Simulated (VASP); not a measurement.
# Al (Pm-3m) in VASP: single point with LDA

Aim: the single point of Al with LDA.

Program: VASP 6.6.1. These are calculated values, not measurements. Logs are shortened: lines on timing, memory, paths and dates and some standing lists are left out, and cuts for length are marked.

### 1 The cell of the first run

It takes space group Pm-3m (No. 221, cubic). Conventional cell: a = 2.683 Å, b = 2.683 Å, c = 2.683 Å, α = 90.00°, β = 90.00°, γ = 90.00°. Within 3.5 Å of Al (site symmetry m-3m) lie 6 Al at 2.68 Å.

This isn't the form of Al at room conditions, which is fcc.

### 2 Single point, LDA

File INCAR:

```
ALGO = Normal
EDIFF = 1E-6
ENCUT = 500
GGA_COMPAT = F
ISIF = 2
ISMEAR = 0
LASPH = T
LCHARG = F
LREAL = F
LWAVE = F
NBANDS = 8
NELM = 120
PREC = Accurate
SIGMA = 0.05
```

File KPOINTS:

```
k-points
0
Gamma
  18 18 18
```

File POSCAR:

```
Al
1.0
    2.6829276232      0.0000000000      0.0000000000
    0.0000000000      2.6829276232      0.0000000000
    0.0000000000      0.0000000000      2.6829276232
Al
1
Direct
    0.0000000000      0.0000000000      0.0000000000
```

Potentials or basis: VASP PAW LDA potentials, release 64 (Al).

Command:

```bash
$ cat potpaw_LDA.64/Al/POTCAR > POTCAR
$ mpirun -np 1 vasp_std > vasp.out
```

OUTCAR:

```text
EDIFF = 1E-6
   ENCUT = 500
   ISIF = 2
   ISMEAR = 0
   LASPH = T
   LREAL = F
   NELM = 120
   PREC = Accurate

 ion  position               nearest neighbor table
   1  0.000  0.000  0.000-

  LATTYP: Found a simple cubic cell.
 ALAT       =     2.6829276232

  Lattice vectors:

 A1 = (   2.6829276232,   0.0000000000,   0.0000000000)
 A2 = (   0.0000000000,   2.6829276232,   0.0000000000)
 A3 = (   0.0000000000,   0.0000000000,   2.6829276232)

Analysis of symmetry for initial positions (statically):
=====================================================================
 Subroutine PRICEL returns:
 Original cell was already a primitive cell.

 Routine SETGRP: Setting up the symmetry group for a
 simple cubic supercell.

 Subroutine GETGRP returns: Found 48 space group operations
 (whereof 48 operations were pure point group operations)
 out of a pool of 48 trial point group operations.

The static configuration has the point symmetry O_h .

Analysis of symmetry for dynamics (positions and initial velocities):
=====================================================================
 Subroutine PRICEL returns:
 Original cell was already a primitive cell.

 Routine SETGRP: Setting up the symmetry group for a
 simple cubic supercell.

 Subroutine GETGRP returns: Found 48 space group operations
 (whereof 48 operations were pure point group operations)
 out of a pool of 48 trial point group operations.

The dynamic configuration has the point symmetry O_h .

 Subroutine INISYM returns: Found 48 space group operations
 (whereof 48 operations are pure point group operations),
 and found     1 'primitive' translations

----------------------------------------------------------------------------------------

                                     Primitive cell

  volume of cell :      19.3120

  direct lattice vectors                    reciprocal lattice vectors
     2.682927623  0.000000000  0.000000000     0.372727162  0.000000000  0.000000000
     0.000000000  2.682927623  0.000000000     0.000000000  0.372727162  0.000000000
     0.000000000  0.000000000  2.682927623     0.000000000  0.000000000  0.372727162

  length of vectors
     2.682927623  2.682927623  2.682927623     0.372727162  0.372727162  0.372727162

  position of ions in fractional coordinates (direct lattice)
     0.000000000  0.000000000  0.000000000

  ion indices of the primitive-cell ions
   primitive index   ion index
                 1           1

----------------------------------------------------------------------------------------

 KPOINTS: k-points

Automatic generation of k-mesh.
 Grid dimensions read from file:
 generate k-points for:   18   18   18

 Generating k-lattice:

  Cartesian coordinates                     Fractional coordinates (reciprocal lattice)
     0.020707065  0.000000000  0.000000000     0.055555556  0.000000000  0.000000000
     0.000000000  0.020707065  0.000000000     0.000000000  0.055555556  0.000000000
     0.000000000  0.000000000  0.020707065     0.000000000  0.000000000  0.055555556

  Length of vectors
     0.020707065  0.020707065  0.020707065

  Shift w.r.t. Gamma in fractional coordinates (k-lattice)
     0.000000000  0.000000000  0.000000000

 Subroutine IBZKPT returns following result:
 ===========================================

 Found    220 irreducible k-points:

 Following reciprocal coordinates:
            Coordinates               Weight
  0.000000  0.000000  0.000000      1.000000
  0.055556  0.000000  0.000000      6.000000
  0.111111  0.000000  0.000000      6.000000
  0.166667  0.000000  0.000000      6.000000
  0.222222  0.000000  0.000000      6.000000
  0.277778  0.000000  0.000000      6.000000
[... 16 lines left out ...]
  0.277778  0.111111  0.000000     24.000000
  0.333333  0.111111  0.000000     24.000000
 [... further k-points ...]
   k-points           NKPTS =    220   k-points in BZ     NKDIM =    220   number of bands    NBANDS=      8
   number of dos      NEDOS =    301   number of ions     NIONS =      1
   total plane-waves  NPLWV =   8000
   dimension x,y,z NGX =    20 NGY =   20 NGZ =   20
   dimension x,y,z NGXF=    40 NGYF=   40 NGZF=   40
   ions per type =               1
   NGX,Y,Z   is equivalent  to a cutoff of  12.39, 12.39, 12.39 a.u.
   NGXF,Y,Z  is equivalent  to a cutoff of  24.79, 24.79, 24.79 a.u.
 SYSTEM =  unknown system
   PREC   = accura    normal or accurate (medium, high low for compatibility)
   ISTART =      0    job   : 0-new  1-cont  2-samecut
   ICHARG =      2    charge: 1-file 2-atom 10-const
   ISPIN  =      1    spin polarized calculation?
   LNONCOLLINEAR =      F non collinear calculations
   LSORBIT =      F    spin-orbit coupling
   LASPH  =      T    aspherical Exc in radial PAW
   ENCUT  =  500.0 eV  36.75 Ry    6.06 a.u.   4.89  4.89  4.89*2*pi/ulx,y,z
   NELM   =    120;   NELMIN=  2; NELMDL= -5     # of ELM steps
   EDIFF  = 0.1E-05   stopping-criterion for ELM
   LREAL  =      F    real-space projection
   EDIFFG = 0.1E-04   stopping-criterion for IOM
   NSW    =      0    number of steps for IOM
   IBRION =     -1    ionic relax: 0-MD 1-quasi-New 2-CG
   NFREE  =      0    steps in history (QN), initial steepest desc. (CG)
   ISIF   =      2    stress and relaxation
   ISYM   =      2    0-nonsym 1-usesym 2-fastsym
   POTIM  = 0.5000    time-step for ionic-motion
   TEBEG  =    0.0;   TEEND  =   0.0 temperature during run
   PSTRESS=    0.0 pullay stress
   NELECT =       3.0000    total number of electrons
   NUPDOWN=      -1.0000    fix difference up-down
   EMIN   =  10.00;   EMAX   =-10.00  energy-range for DOS
   EFERMI =   0.00;   METHOD = LEGACY
   ISMEAR =     0;   SIGMA  =   0.05  broadening in eV -4-tet -1-fermi 0-gaus
   EFERMI_NEDOS =   21; number of points for ismear=-14 and -15
   IALGO  =     38    algorithm
   IMIX   =      4    mixing-type and parameters
     AMIX     =   0.40;   BMIX     =  1.00
     AMIX_MAG =   1.60;   BMIX_MAG =  1.00
  volume/ion in A,a.u.               =      19.31       130.32
  Fermi-wavevector in a.u.,A,eV,Ry     =   0.880048  1.663049 10.537498  0.774484
  Thomas-Fermi vector in A             =   2.000355
   LORBIT       =      0    0 simple, 1 ext, 2 COOP (PROOUT), +10 PAW based schemes
   GGA     = CA    functional components
   LHFCALC =     F    Hartree Fock is set to
   AEXX    =    0.0000 exact exchange contribution
   IVDW    =     0    specifies the selected vdW correction
   LEPSILON=     F    determine dielectric tensor
   LRPA    =     F    only Hartree local field effects (RPA)
 non-spin polarized calculation
 Gauss-broadening in eV      SIGMA  =   0.05
  energy-cutoff  :      500.00
  volume of cell :       19.31
 maximum number of plane-waves:       512
 NGX is ok and might be reduce to    20

 number of electron       3.0000000 magnetization

 Free energy of the ion-electron system (eV)
  ---------------------------------------------------
  ext. energy  EPLUGINS =         0.00000000
  ---------------------------------------------------
  free energy    TOTEN  =        -3.80359578 eV

  energy without entropy =       -3.80258713  energy(sigma->0) =       -3.80309146

 E-fermi :   5.8115     XC(G=0):  -9.7069

 val. band max:        5.8005113107   @ k =   0.4444   0.4444   0.3333
 cond. band min:       5.8132345582   @ k =   0.3333   0.2222   0.0556
 fundamental gap:      0.0127232475
 Fermi energy:         5.8115476182

 k-point     1 :       0.0000    0.0000    0.0000
  band No.  band energies     occupation
      1      -3.9357      2.00000
      2      13.9442      0.00000
      3      13.9442      0.00000
      4      15.1964      0.00000
      5      15.1964      0.00000
      6      15.1964      0.00000
      7      21.6842      0.00000
      8      30.1372      0.00000

 k-point     2 :       0.0556    0.0000    0.0000
  band No.  band energies     occupation
      1      -3.8731      2.00000
      2      12.7749      0.00000
      3      13.9966      0.00000
      4      15.2485      0.00000
      5      15.2485      0.00000
      6      16.2469      0.00000
      7      21.9403      0.00000
      8      29.6234      0.00000

 k-point     3 :       0.1111    0.0000    0.0000
  band No.  band energies     occupation
      1      -3.6854      2.00000
      2      11.1248      0.00000
      3      14.1524      0.00000
      4      15.4048      0.00000
      5      15.4048      0.00000
      6      17.5170      0.00000
      7      22.7238      0.00000
      8      28.4454      0.00000

 k-point     4 :       0.1667    0.0000    0.0000
  band No.  band energies     occupation
      1      -3.3734      2.00000
      2       9.4668      0.00000
      3      14.4069      0.00000
      4      15.6649      0.00000
      5      15.6649      0.00000
      6      18.5439      0.00000
      7      23.9935      0.00000
      8      27.0492      0.00000

 k-point     5 :       0.2222    0.0000    0.0000
  band No.  band energies     occupation
      1      -2.9385      2.00000
      2       7.8593      0.00000
      3      14.7506      0.00000
      4      16.0281      0.00000
      5      16.0281      0.00000
      6      19.3857      0.00000
      7      25.5441      0.00000
      8      25.6282      0.00000

 k-point     6 :       0.2778    0.0000    0.0000
  band No.  band energies     occupation
      1      -2.3828      2.00000
      2       6.3274      0.00000
      3      15.1663      0.00000
      4      16.4930      0.00000
      5      16.4930      0.00000
      6      20.1516      0.00000
      7      24.2582      0.00000
      8      24.2582      0.00000

 k-point     7 :       0.3333    0.0000    0.0000
  band No.  band energies     occupation
      1      -1.7101      2.00000
      2       4.8871      2.00000
      3      15.6232      0.00000
      4      17.0553      0.00000
      5      17.0553      0.00000
      6      20.9023      0.00000
      7      22.9748      0.00000
      8      22.9748      0.00000

 k-point     8 :       0.3889    0.0000    0.0000
  band No.  band energies     occupation
      1      -0.9285      2.00000
      2       3.5533      2.00000
      3      16.0670      0.00000
      4      17.7031      0.00000
      5      17.7031      0.00000
      6      21.6357      0.00000
      7      21.8049      0.00000
      8      21.8049      0.00000

 k-point     9 :       0.4444    0.0000    0.0000
  band No.  band energies     occupation
      1      -0.0683      2.00000
      2       2.3603      2.00000
      3      16.4091      0.00000
      4      18.3877      0.00000
      5      18.3877      0.00000
      6      20.8048      0.00000
      7      20.8048      0.00000
      8      22.2627      0.00000

 k-point    10 :       0.5000    0.0000    0.0000
  band No.  band energies     occupation
      1       0.5546      2.00000
      2       1.6263      2.00000
      3      16.5415      0.00000
      4      18.8061      0.00000
      5      18.8061      0.00000
      6      20.2808      0.00000
      7      20.2808      0.00000
      8      22.5407      0.00000
[... 78 lines left out ...]
 k-point    18 :       0.4444    0.0556    0.0000
  band No.  band energies     occupation
      1      -0.0066      2.00000
      2       2.4188      2.00000
      3      15.7024      0.00000
      4      18.4364      0.00000
      5      18.6337      0.00000
      6      19.8993      0.00000
      7      20.8557      0.00000
      8      22.7436      0.00000

 k-point    19 :       0.5000    0.0556    0.0000
  band No.  band energies     occupation
      1       0.6171      2.00000
      2       1.6841      2.00000
      3      15.8915      0.00000
      4      18.8532      0.00000
      5      19.1108      0.00000
      6      19.2925      0.00000
      7      20.3335      0.00000
      8      22.8948      0.00000

 k-point    20 :       0.1111    0.1111    0.0000
  band No.  band energies     occupation
      1      -3.4354      2.00000
      2      10.8558      0.00000
      3      12.0123      0.00000
      4      15.6127      0.00000
      5      16.3891      0.00000
      6      19.1650      0.00000
      7      23.3874      0.00000
      8      26.3893      0.00000

 k-point    21 :       0.1667    0.1111    0.0000
  band No.  band energies     occupation
      1      -3.1238      2.00000
      2       9.5833      0.00000
      3      11.9149      0.00000
      4      15.8722      0.00000
      5      16.7334      0.00000
      6      20.3095      0.00000
      7      24.0900      0.00000
      8      25.1612      0.00000

 k-point    22 :       0.2222    0.1111    0.0000
  band No.  band energies     occupation
      1      -2.6895      2.00000
      2       8.0474      0.00000
      3      12.2253      0.00000
      4      16.2345      0.00000
      5      17.1069      0.00000
      6      21.1925      0.00000
      7      23.2438      0.00000
      8      25.7849      0.00000

 k-point    23 :       0.2778    0.1111    0.0000
  band No.  band energies     occupation
      1      -2.1346      2.00000
      2       6.5404      0.00000
      3      12.6762      0.00000
      4      16.6980      0.00000
      5      17.5104      0.00000
      6      21.5331      0.00000
      7      22.3423      0.00000
      8      24.4325      0.00000

 k-point    24 :       0.3333    0.1111    0.0000
  band No.  band energies     occupation
      1      -1.4628      2.00000
      2       5.1117      2.00000
      3      13.2212      0.00000
      4      17.2583      0.00000
      5      17.8604      0.00000
      6      20.6675      0.00000
      7      22.7203      0.00000
      8      23.1603      0.00000

 [... further k-points ...]

------------------------ aborting loop because EDIFF is reached ----------------------------------------

  FORCE on cell =-STRESS in cart. coord.  units (eV):
  Direction    XX          YY          ZZ          XY          YZ          ZX
  --------------------------------------------------------------------------------------
  -------------------------------------------------------------------------------------
  Total        0.0059805      0.0059805      0.0059805      0.0000000      0.0000000      0.0000000
  in kB        0.4961589      0.4961589      0.4961589      0.0000000      0.0000000      0.0000000
  external PRESSURE =       0.4961589 kB  Pullay stress =       0.0000000 kB

 VOLUME and BASIS-vectors are now :
 -----------------------------------------------------------------------------
  energy-cutoff  :      500.00
  volume of cell :       19.31
      direct lattice vectors                 reciprocal lattice vectors
     2.682927623  0.000000000  0.000000000     0.372727162  0.000000000  0.000000000
     0.000000000  2.682927623  0.000000000     0.000000000  0.372727162  0.000000000
     0.000000000  0.000000000  2.682927623     0.000000000  0.000000000  0.372727162

 POSITION                                       TOTAL-FORCE (eV/Angst)
 -----------------------------------------------------------------------------------
      0.00000      0.00000      0.00000         0.000000      0.000000      0.000000
 -----------------------------------------------------------------------------------
    total drift:                                0.000000      0.000000      0.000000

  FREE ENERGIE OF THE ION-ELECTRON SYSTEM (eV)
  ---------------------------------------------------
  free  energy   TOTEN  =        -3.8035957804 eV

  energy  without entropy=       -3.8025871332  energy(sigma->0) =       -3.80309146
```

Wall time 18 s (1 thread of Intel Xeon (Emerald Rapids), shared host); peak memory 0.13 GiB.

What came out:

```
Free energy            : -3.8036 eV
Pressure               : 0.0 GPa
Band gap on the k mesh : zero (an odd number of electrons rules out a gap without spin polarisation)
```

Levels at points of the mesh, in eV from the Fermi level:
```
           k point  band 1  band 2  band 3  band 4  band 5
(0.00, 0.00, 0.00)   -9.75    8.13    8.13    9.38    9.38
(0.50, 0.00, 0.00)   -5.26   -4.19   10.73   12.99   12.99
(0.50, 0.50, 0.00)   -0.53   -0.53   -0.18    2.20   16.64
(0.50, 0.50, 0.50)    2.98    2.98    2.98    5.68    5.68
```
